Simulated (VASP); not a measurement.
A run of VASP 6.6.1 is set up as follows.

The input INCAR:

```
PREC = Accurate
ENCUT = 500
EDIFF = 1E-6
ISMEAR = 0
SIGMA = 0.1
LREAL = F
LASPH = T
NELM = 120
ALGO = Normal
ISIF = 2
LWAVE = F
LCHARG = F
GGA = PE
NBANDS = 16
GGA_COMPAT = F
```

KPOINTS

```
regular mesh
0
Gamma
  12 12 12
```

Contents of POSCAR:

```
InAs
1.0
    0.0000000000      3.0932299442      3.0932299442
    3.0932299442      0.0000000000      3.0932299442
    3.0932299442      3.0932299442      0.0000000000
In As
1 1
Direct
    0.0000000000      0.0000000000      0.0000000000
    0.2500000000      0.2500000000      0.2500000000
```

Potentials or basis: VASP PAW PBE potentials, release 64 (In_d, As).

Command:

```sh
$ cat potpaw_PBE.64/In_d/POTCAR potpaw_PBE.64/As/POTCAR > POTCAR
$ mpirun -np 1 vasp_std > vasp.out
```

**Question.** What does it give for the pressure?

**Answer.** 0.0 GPa.

**Question.** Predict the band gap on the k mesh.

**Answer.** Zero (filled and empty bands touch).

Caveat: semilocal functionals underestimate gaps, and a narrow one can read as zero; spin-orbit coupling is left out, which moves the levels of the heavy elements.

Time and hardware: the PBE single point behind this (2 atoms in its input) took 99 s of wall time on one MPI rank of Intel Xeon 8259CL. The host was shared with other jobs, which can slow a run.
